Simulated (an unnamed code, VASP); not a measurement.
## Two plane-wave programs on Ta7N8

```xyz
15
Lattice="0.0000 4.3633 4.3633 4.3633 0.0000 4.3633 4.3633 4.3633 0.0000" Properties=species:S:1:pos:R:3 pbc="T T T"
Ta    2.1816    2.1816    0.0000
Ta    2.1816    0.0000    2.1816
Ta    4.3633    2.1816    2.1816
Ta    0.0000    2.1816    2.1816
Ta    2.1816    4.3633    2.1816
Ta    2.1816    2.1816    4.3633
Ta    4.3633    4.3633    4.3633
N     2.1816    2.1816    2.1816
N     4.3633    4.3633    2.1571
N     4.3633    2.1571    4.3633
N     6.5695    4.3633    4.3633
N     2.1571    4.3633    4.3633
N     4.3633    6.5695    4.3633
N     4.3633    4.3633    6.5695
N     6.5449    6.5449    6.5449
```

Alike in both runs: functional PBE; k mesh 12 × 12 × 12; occupations gaussian, width 0.2 eV; no spin polarisation.

The unnamed code relaxed the structure, and its values are those at the end. VASP's run is a single point on that final structure, the one shown.

|  | VASP | unnamed code |
| --- | --- | --- |
| version | VASP 6.6.1 | unnamed code |
| potentials or method | VASP PAW PBE potentials, release 64 (Ta_pv, N) | scalar-relativistic, plane waves, PAW |
| plane-wave cutoff (eV) | 520 | 420 |
| valence electrons in the cell | 117 | 131 |

The unnamed code gave:

```
gap on the k mesh at the Fermi level (eV) : none
pressure (GPa)                            : 0.0
rms of the force components (eV/Å)        : 0.000
```

Q: Which values does VASP return?

A: gap on the k mesh at the Fermi level (eV): none; pressure (GPa): 0.7; rms of the force components (eV/Å): 0.005.

A gap of «none» marks a metal or a gap that the smearing closes. VASP's potentials hold 117 valence electrons a cell and the unnamed code's 131, so a difference there can come from the potentials and not from the codes.

Spin-orbit coupling is off throughout.

Run times:

- unnamed code: 83 s of wall time on 8 threads of an Intel Xeon Platinum 8259CL (Skylake/Cascade Lake), started by `dft run input.yaml --threads 8 --pin off --max-ram 24576MiB --backend cpu --events-out ev --progress --plain --runs-dir out`.

Each time is that of a single run on a host shared with other jobs, which can slow it. The unnamed code's time covers its whole relaxation, of 8 steps. The unnamed code was a development build.
